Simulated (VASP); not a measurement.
# GaAs (R3m) in VASP: further runs

The runs below take GaAs through single point, with PBE.

Everything below comes from runs of VASP 6.6.1. Logs are shortened: lines on timing, memory, paths and dates and some standing lists are left out, and cuts for length are marked.

## 1. The cell of the first run

It takes space group R3m (No. 160, trigonal). The conventional cell has a = 4.007 Å, b = 4.007 Å, c = 9.765 Å, α = 90.00°, β = 90.00°, γ = 120.00°. Within 3.2 Å of Ga (site symmetry 3m) lie 4 As at 2.44 to 2.45 Å. Within 3.2 Å of As (site symmetry 3m) lie 4 Ga at 2.44 to 2.45 Å.

## 2. Single point, PBE (strain along [111] -0.5%)

INCAR reads:

```
PREC     = Accurate       # precision mode
ENCUT    = 500            # plane-wave cutoff, eV
EDIFF    = 1E-6           # SCF threshold, eV
ISMEAR   = 0              # smearing method
SIGMA    = 0.01           # smearing width, eV
LREAL    = F              # projectors in reciprocal space
LASPH    = T              # aspherical terms in the spheres
NELM     = 120            # most SCF steps
ALGO     = Normal         # electronic algorithm
ISIF     = 2              # what is computed and relaxed
LWAVE    = F              # write WAVECAR
LCHARG   = F              # write CHGCAR
GGA      = PE             # functional
NBANDS   = 16             # bands
GGA_COMPAT= F
```

KPOINTS reads:

```
Automatic mesh
0
Gamma
  4 4 4
```

POSCAR reads:

```
GaAs
1.0
   -0.0094436170      2.8236414787      2.8236414787
    2.8236414787     -0.0094436170      2.8236414787
    2.8236414787      2.8236414787     -0.0094436170
Ga As
1 1
Direct
   -0.0001792226     -0.0001792226     -0.0001792226
    0.2501792226      0.2501792226      0.2501792226
```

Potentials or basis: VASP PAW PBE potentials, release 64 (Ga_d, As).

The run is started by

```
$ cat potpaw_PBE.64/Ga_d/POTCAR potpaw_PBE.64/As/POTCAR > POTCAR
$ mpirun -np 1 vasp_std > vasp.out
```

OUTCAR:

```text
PREC = Accurate
   ENCUT = 500
   EDIFF = 1E-6
   ISMEAR = 0
   LREAL = F
   LASPH = T
   NELM = 120
   ISIF = 2
   GGA = PE

 ion  position               nearest neighbor table
   1  1.000  1.000  1.000-   2 2.44   2 2.45   2 2.45   2 2.45
   2  0.250  0.250  0.250-   1 2.44   1 2.45   1 2.45   1 2.45

  LATTYP: Found a trigonal (rhomboedric) cell.
 ALAT       =     3.9932432411
 COS(alpha) =     0.4966527407

  Lattice vectors:

 A1 = (  -0.0094436170,   2.8236414787,   2.8236414787)
 A2 = (   2.8236414787,  -0.0094436170,   2.8236414787)
 A3 = (   2.8236414787,   2.8236414787,  -0.0094436170)

Analysis of symmetry for initial positions (statically):
=====================================================================
 Subroutine PRICEL returns:
 Original cell was already a primitive cell.

 Routine SETGRP: Setting up the symmetry group for a
 trigonal (rhombohedral) supercell.

 Subroutine GETGRP returns: Found  6 space group operations
 (whereof  6 operations were pure point group operations)
 out of a pool of 12 trial point group operations.

The static configuration has the point symmetry C_3v.

Analysis of symmetry for dynamics (positions and initial velocities):
=====================================================================
 Subroutine PRICEL returns:
 Original cell was already a primitive cell.

 Routine SETGRP: Setting up the symmetry group for a
 trigonal (rhombohedral) supercell.

 Subroutine GETGRP returns: Found  6 space group operations
 (whereof  6 operations were pure point group operations)
 out of a pool of 12 trial point group operations.

The dynamic configuration has the point symmetry C_3v.

 Subroutine INISYM returns: Found  6 space group operations
 (whereof  6 operations are pure point group operations),
 and found     1 'primitive' translations

----------------------------------------------------------------------------------------

                                     Primitive cell

  volume of cell :      45.2514

  direct lattice vectors                    reciprocal lattice vectors
    -0.009443617  2.823641479  2.823641479    -0.176190429  0.176781672  0.176781672
     2.823641479 -0.009443617  2.823641479     0.176781672 -0.176190429  0.176781672
     2.823641479  2.823641479 -0.009443617     0.176781672  0.176781672 -0.176190429

  length of vectors
[... 67 lines left out ...]
   LASPH  =      T    aspherical Exc in radial PAW
   ENCUT  =  500.0 eV  36.75 Ry    6.06 a.u.   7.28  7.28  7.28*2*pi/ulx,y,z
   NELM   =    120;   NELMIN=  2; NELMDL= -5     # of ELM steps
   EDIFF  = 0.1E-05   stopping-criterion for ELM
   LREAL  =      F    real-space projection
   EDIFFG = 0.1E-04   stopping-criterion for IOM
   NSW    =      0    number of steps for IOM
   IBRION =     -1    ionic relax: 0-MD 1-quasi-New 2-CG
   NFREE  =      0    steps in history (QN), initial steepest desc. (CG)
   ISIF   =      2    stress and relaxation
   ISYM   =      2    0-nonsym 1-usesym 2-fastsym
   POTIM  = 0.5000    time-step for ionic-motion
   TEBEG  =    0.0;   TEEND  =   0.0 temperature during run
   PSTRESS=    0.0 pullay stress
   NELECT =      18.0000    total number of electrons
   NUPDOWN=      -1.0000    fix difference up-down
   EMIN   =  10.00;   EMAX   =-10.00  energy-range for DOS
   EFERMI =   0.00;   METHOD = LEGACY
   ISMEAR =     0;   SIGMA  =   0.01  broadening in eV -4-tet -1-fermi 0-gaus
   EFERMI_NEDOS =   21; number of points for ismear=-14 and -15
   IALGO  =     38    algorithm
   IMIX   =      4    mixing-type and parameters
     AMIX     =   0.40;   BMIX     =  1.00
     AMIX_MAG =   1.60;   BMIX_MAG =  1.00
  volume/ion in A,a.u.               =      22.63       152.69
  Fermi-wavevector in a.u.,A,eV,Ry     =   1.203987  2.275205 19.722787  1.449584
  Thomas-Fermi vector in A             =   2.339725
   LORBIT       =      0    0 simple, 1 ext, 2 COOP (PROOUT), +10 PAW based schemes
   GGA     = PE    functional components
   LHFCALC =     F    Hartree Fock is set to
   AEXX    =    0.0000 exact exchange contribution
   IVDW    =     0    specifies the selected vdW correction
   LEPSILON=     F    determine dielectric tensor
   LRPA    =     F    only Hartree local field effects (RPA)
 non-spin polarized calculation
 Gauss-broadening in eV      SIGMA  =   0.01
  energy-cutoff  :      500.00
  volume of cell :       45.25
 maximum number of plane-waves:      1158
 NGX is ok and might be reduce to    30
   NGX = 15   NGY = 15   NGZ = 15

 number of electron      17.9999994 magnetization

 Free energy of the ion-electron system (eV)
  ---------------------------------------------------
  ext. energy  EPLUGINS =         0.00000000
  ---------------------------------------------------
  free energy    TOTEN  =        -8.07445466 eV

  energy without entropy =       -8.07445466  energy(sigma->0) =       -8.07445466

 E-fermi :   4.0929     XC(G=0):  -9.5535

 val. band max:        3.9880475170   @ k =   0.0000   0.0000   0.0000
 cond. band min:       4.4624977001   @ k =   0.0000   0.0000   0.0000
 fundamental gap:      0.4744501831
 Fermi energy:         4.0929341253

 k-point     1 :       0.0000    0.0000    0.0000
  band No.  band energies     occupation
      1     -10.8947      2.00000
      2     -10.8946      2.00000
      3     -10.8946      2.00000
      4     -10.8173      2.00000
      5     -10.8173      2.00000
      6      -8.7507      2.00000
[... 224 lines left out ...]
      3     -10.8754      2.00000
      4     -10.8131      2.00000
      5     -10.8131      2.00000
      6      -6.9641      2.00000
[... 8 lines left out ...]
     15      15.8256      0.00000
     16      15.8256      0.00000

------------------------ aborting loop because EDIFF is reached ----------------------------------------

  FORCE on cell =-STRESS in cart. coord.  units (eV):
  Direction    XX          YY          ZZ          XY          YZ          ZX
  --------------------------------------------------------------------------------------
  -------------------------------------------------------------------------------------
  Total        1.0093685      1.0093685      1.0093685      0.0549888      0.0549888      0.0549888
  in kB       35.7378494     35.7378494     35.7378494      1.9469402      1.9469402      1.9469402
  external PRESSURE =      35.7378494 kB  Pullay stress =       0.0000000 kB

 VOLUME and BASIS-vectors are now :
 -----------------------------------------------------------------------------
  energy-cutoff  :      500.00
  volume of cell :       45.25
      direct lattice vectors                 reciprocal lattice vectors
    -0.009443617  2.823641479  2.823641479    -0.176190429  0.176781672  0.176781672
     2.823641479 -0.009443617  2.823641479     0.176781672 -0.176190429  0.176781672
     2.823641479  2.823641479 -0.009443617     0.176781672  0.176781672 -0.176190429

 POSITION                                       TOTAL-FORCE (eV/Angst)
 -----------------------------------------------------------------------------------
      5.63683      5.63683      5.63683        -0.005792     -0.005792     -0.005792
      1.41047      1.41047      1.41047         0.005792      0.005792      0.005792
 -----------------------------------------------------------------------------------
    total drift:                               -0.000032     -0.000032     -0.000032

  FREE ENERGIE OF THE ION-ELECTRON SYSTEM (eV)
  ---------------------------------------------------
  free  energy   TOTEN  =        -8.0744546604 eV

  energy  without entropy=       -8.0744546604  energy(sigma->0) =       -8.07445466
```

Run time: 21 s. Hardware: 1 thread of Intel Xeon 8259CL, shared host; peak memory 0.17 GiB.

What came out:

- Free energy: -8.0745 eV
- Pressure: 3.6 GPa
- Largest force: 0.010 eV/Å
- Band gap on the k mesh: 0.47 eV, direct

Forces on the atoms (eV/Å):
```
Ga  -0.006 -0.006 -0.006
As   0.006  0.006  0.006
```

Levels at points of the mesh, in eV from the valence-band top:
```tsv
k point	band 7	band 8	band 9	band 10	band 11	band 12
(0.00, 0.00, 0.00)	-0.03	-0.03	0.00	0.47	3.65	3.65
(0.50, 0.00, 0.00)	-6.68	-1.17	-1.15	0.97	4.58	4.60
(0.50, 0.50, 0.00)	-6.86	-2.73	-2.69	1.42	1.62	10.10
(0.50, 0.50, 0.50)	-6.67	-1.19	-1.19	0.91	4.56	4.56
```

Caveat: the k points lie up to 0.48 Å⁻¹ apart; the cell differs from its parent crystal (strain along [111] -0.5%).

## 3. Single point, PBE (epitaxial 111 strain -1.5%)

INCAR reads:

```
SYSTEM = GaAs
PREC = Accurate
ENCUT = 500
EDIFF = 1E-6
ISMEAR = 0
SIGMA = 0.01
LREAL = .False.
LASPH = .True.
NELM = 120
ALGO = Normal
ISIF = 2
LWAVE = .False.
LCHARG = .True.
GGA = PE
LELF = .True.
LVHAR = .True.
NBANDS = 16
GGA_COMPAT = .False.
```

KPOINTS reads:

```
Automatic mesh
0
Gamma
  4 4 4
  0 0 0
```

POSCAR reads:

```
GaAs
1.0
    0.0410876768      2.8316764961      2.8316764961
    2.8316764961      0.0410876768      2.8316764961
    2.8316764961      2.8316764961      0.0410876768
Ga As
1 1
Direct
    0.0009822055      0.0009822055      0.0009822055
    0.2490177945      0.2490177945      0.2490177945
```

Potentials or basis: VASP PAW PBE potentials, release 64 (Ga_d, As).

The run is started by

```
$ cat potpaw_PBE.64/Ga_d/POTCAR potpaw_PBE.64/As/POTCAR > POTCAR
$ mpirun -np 1 vasp_std > vasp.out
```

It took 20 s on 1 thread of Intel Xeon 8259CL, shared host; peak memory 0.17 GiB.

Results (log left out):

- Free energy: -8.0472 eV
- Pressure: 5.1 GPa
- Largest force: 0.005 eV/Å
- Band gap on the k mesh: 0.56 eV, direct

Forces in eV/Å, atoms in the order of the input:
```
Ga   0.003  0.003  0.003
As  -0.003 -0.003 -0.003
```

Stress tensor (GPa, compression positive):
```
 5.09 -0.84 -0.84
-0.84  5.09 -0.84
-0.84 -0.84  5.09
```

Levels at points of the mesh, in eV from the valence-band top:
```csv
k point,band 7,band 8,band 9,band 10,band 11,band 12
"(0.00, 0.00, 0.00)",-0.19,0.00,0.00,0.56,3.50,3.72
"(0.50, 0.00, 0.00)",-6.80,-1.32,-1.22,0.89,4.47,4.56
"(0.50, 0.50, 0.00)",-6.99,-2.90,-2.72,1.29,1.62,10.17
"(0.50, 0.50, 0.50)",-6.86,-1.13,-1.13,1.18,4.65,4.65
```

Caveat: the k points lie up to 0.49 Å⁻¹ apart; the cell differs from its parent crystal (epitaxial 111 strain -1.5%). A k mesh can miss the band edges.
